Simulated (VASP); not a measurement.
Set up this calculation in VASP 6.6.1, as the native input.

```yaml
Task: single point
Functional: PBE
Potentials_or_basis: VASP PAW PBE potentials, release 64 (Rh_pv, Cl)
Cutoff: 500 eV
k_mesh: 3 × 3 × 2
Occupations: gaussian, width 0.15 eV
Spin: collinear spin, ferromagnetic start
Starting_moments: "[1.0, 0.0, 0.0, 0.0, 0.0] μB"
Dipole_correction: no
Further_INCAR_settings: ALGO = Normal; EDIFF = 1e-06; NBANDS = 34
```

The structure of RhCl4 lies in POSCAR:

```
RhCl4
1.0
    6.0630194054      0.0000000035      0.0000000000
   -3.0315097057      5.2507288270      0.0000000000
    0.0000000000      0.0000000000      4.2356262908
Rh Cl
1 4
Direct
    0.0000000000      0.0000000000      0.0000000000
    0.5000860485      0.0000000000      0.5000000000
    0.0000000000      0.5000860485      0.5000000000
    0.4999139515      0.4999139515      0.5000000000
    0.0000000000      0.0000000000      0.5000000000
```

The cell was generated, and may not be a known phase.

These files were run (other wordings do the same):

INCAR

```
PREC = Accurate
ENCUT = 500
EDIFF = 1E-6
ISMEAR = 0
SIGMA = 0.15
LREAL = F
LASPH = T
NELM = 200
ALGO = Normal
ISIF = 2
LWAVE = F
LCHARG = T
ISPIN = 2
MAGMOM = 1 0 0 0 0
LORBIT = 11
LMAXMIX = 4
GGA = PE
LELF = T
LVHAR = T
NBANDS = 34
GGA_COMPAT = F
```

KPOINTS

```
Automatic mesh
0
Gamma
  3 3 2
```

Potentials or basis: VASP PAW PBE potentials, release 64 (Rh_pv, Cl).

The run is started by

```console
$ cat potpaw_PBE.64/Rh_pv/POTCAR potpaw_PBE.64/Cl/POTCAR > POTCAR
$ mpirun -np 1 vasp_std > vasp.out
```

It gave:

```
Pressure                                              : 0.3 GPa
Net moment                                            : 0.00 μB per cell
Valence electrons inside the program's atomic spheres : Rh 13.66; Cl 4.96, 5.02 (each value once)
```

Caveat: the k points lie up to 0.74 Å⁻¹ apart.

Run time: 46 s on 1 thread of Intel Xeon 8481C, with other jobs on the host, peak memory 0.32 GiB.
